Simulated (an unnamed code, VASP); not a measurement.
**SiNi: VASP beside the unnamed code**

```
Si Ni
1.0
    -5.08783    0.00000    0.00000
     0.00000   -3.35777    0.00000
     0.00000    0.00000   11.55566
Si Ni
8 8
Direct
  0.67857 0.25000 0.75895
  0.67857 0.25000 0.28059
  0.82143 0.75000 0.04141
  0.82143 0.75000 0.51977
  0.17857 0.25000 0.91533
  0.17857 0.25000 0.43696
  0.32143 0.75000 0.19778
  0.32143 0.75000 0.67614
  0.99070 0.75000 0.80719
  0.99070 0.75000 0.32882
  0.50930 0.25000 0.08964
  0.50930 0.25000 0.56800
  0.49070 0.75000 0.86709
  0.49070 0.75000 0.38873
  0.00930 0.25000 0.14954
  0.00930 0.25000 0.62791
```

Alike in both runs: task single point; functional PBEsol; k mesh 8 × 12 × 4; occupations gaussian, width 0.15 eV; no spin polarisation.

|  | VASP | unnamed code |
| --- | --- | --- |
| version | VASP 6.6.1 | unnamed code |
| potentials or method | VASP PAW PBE potentials, release 64 (Si, Ni) | scalar-relativistic, plane waves, PAW |
| plane-wave cutoff (eV) | 520 | 420 |
| valence electrons in the cell | 112 | 176 |

|  | VASP | unnamed code | unnamed code less VASP |
| --- | --- | --- | --- |
| gap on the k mesh at the Fermi level (eV) | none | none | - |
| pressure (GPa) | -4.3 | -4.5 | -0.22 |
| traceless stress, the component that is largest in VASP (GPa) | -3.82 | -3.87 | -0.052 |
| rms of the force components (eV/Å) | 0.352 | 0.352 | -0.0003 |

VASP's potentials were made for PBE, not for PBEsol. Atom by atom the forces differ by 0.007 eV/Å (rms over components). A gap of «none» marks a metal or a gap that the smearing closes. The functional is the same, so the differences come from potentials, cutoffs and numerics. VASP's potentials hold 112 valence electrons a cell and the unnamed code's 176, so a difference there can come from the potentials and not from the codes.

How long it took:

- unnamed code: 45 s of wall time on 2 threads of an Intel Xeon 6975P-C (Granite Rapids), started by `dft run input.yaml --threads 2 --pin off --max-ram 5120MiB --backend cpu --events-out ev --progress --plain --runs-dir out`.

Each run was timed once on a host shared with other jobs, which can slow it. A time includes anything else that the run computed. The unnamed code was a development build. These times show the scale of the cost.
